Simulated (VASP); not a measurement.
Wanted: the native input for a VASP 6.6.1 run.

- Task: single point
- Functional: LDA
- Potentials or basis: VASP PAW LDA potentials, release 64 (Cs_sv, Pb_d, Cl)
- Cutoff: 500 eV
- k mesh: 6 × 6 × 6
- Occupations: gaussian, width 0.01 eV
- Spin: no spin polarisation
- Dipole correction: no
- Further INCAR settings: ALGO = Normal; EDIFF = 1e-06; NBANDS = 30

The structure of CsPbCl3 lies in POSCAR:

```
CsPbCl3
1.0
    5.6050000000      0.0000000000      0.0000000000
    0.0000000000      5.6050000000      0.0000000000
    0.0000000000      0.0000000000      5.6050000000
Cs Pb Cl
1 1 3
Direct
    0.0000000000      0.0000000000      0.0000000000
    0.5000000000      0.5000000000      0.5000000000
    0.5000000000      0.5000000000      0.0000000000
    0.0000000000      0.5000000000      0.5000000000
    0.5000000000      0.0000000000      0.5000000000
```

The input as run:

INCAR

```
PREC = Accurate
ENCUT = 500
EDIFF = 1E-6
ISMEAR = 0
SIGMA = 0.01
LREAL = F
LASPH = T
NELM = 120
ALGO = Normal
ISIF = 2
LWAVE = F
LCHARG = F
GGA = CA
NBANDS = 30
GGA_COMPAT = F
```

KPOINTS

```
Automatic mesh
0
Gamma
  6 6 6
```

Potentials or basis: VASP PAW LDA potentials, release 64 (Cs_sv, Pb_d, Cl).

Launch:

```bash
$ cat potpaw_LDA.64/Cs_sv/POTCAR potpaw_LDA.64/Pb_d/POTCAR potpaw_LDA.64/Cl/POTCAR > POTCAR
$ mpirun -np 1 vasp_std > vasp.out
```

Results of the run:

| Quantity | Value |
| --- | --- |
| Pressure | -1.2 GPa |
| Band gap on the k mesh | 1.71 eV |

Caveat: spin-orbit coupling is left out, which moves the levels of the heavy elements.

Wall time 2.2 min on 1 thread of Intel Xeon 8481C (shared host), peak memory 0.27 GiB.
